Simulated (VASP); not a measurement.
Here is a VASP 6.6.1 calculation.

Contents of INCAR:

```
SYSTEM = TaSe2
  PREC = Accurate
  ENCUT = 400
  EDIFF = 1E-6
  ISMEAR = 0
  SIGMA = 0.05
  LREAL = .False.
  LASPH = .True.
  NELM = 120
  ALGO = Normal
  ISIF = 2
  LWAVE = .False.
  LCHARG = .False.
  LDIPOL = .True.
  IDIPOL = 3
  DIPOL = 0.5 0.5 0.500
  GGA = PE
  IVDW = 12
  NBANDS = 18
  GGA_COMPAT = .False.
  NELMDL = -8
```

KPOINTS

```
Automatic mesh
0
Gamma
  11 11 1
  0 0 0
```

POSCAR

```
TaSe2
1.0
    3.4210000000      0.0000000000      0.0000000000
   -1.7105000000      2.9850000000      0.0000000000
    0.0000000000      0.0000000000     21.3283884188
Se Ta
2 1
Direct
    0.1660000000      0.3320000000      0.4219728103
    0.1660000000      0.3320000000      0.5780271897
    0.5000000000      0.0000000000      0.5000000000
```

Potentials or basis: VASP PAW PBE potentials, release 64 (Se, Ta_pv).

Command:

```sh
$ cat potpaw_PBE.64/Se/POTCAR potpaw_PBE.64/Ta_pv/POTCAR > POTCAR
$ mpirun -np 1 vasp_std > vasp.out
```

(1) What does it give for the band gap on the k mesh?

(2) What does it give for the largest force?

## Answers

(1) zero (an odd number of electrons rules out a gap without spin polarisation).

(2) 0.294 eV/Å.

Caveat: spin-orbit coupling is left out, which moves the levels of the heavy elements; an odd number of electrons without spin polarisation forces a metal; a magnetic or distorted state may lie lower.

Time and hardware: the PBE+D3(BJ) single point behind this (3 atoms in its input) took 2.8 min (wall time) on one MPI rank of AMD EPYC (Zen 3). The host was shared with other jobs.
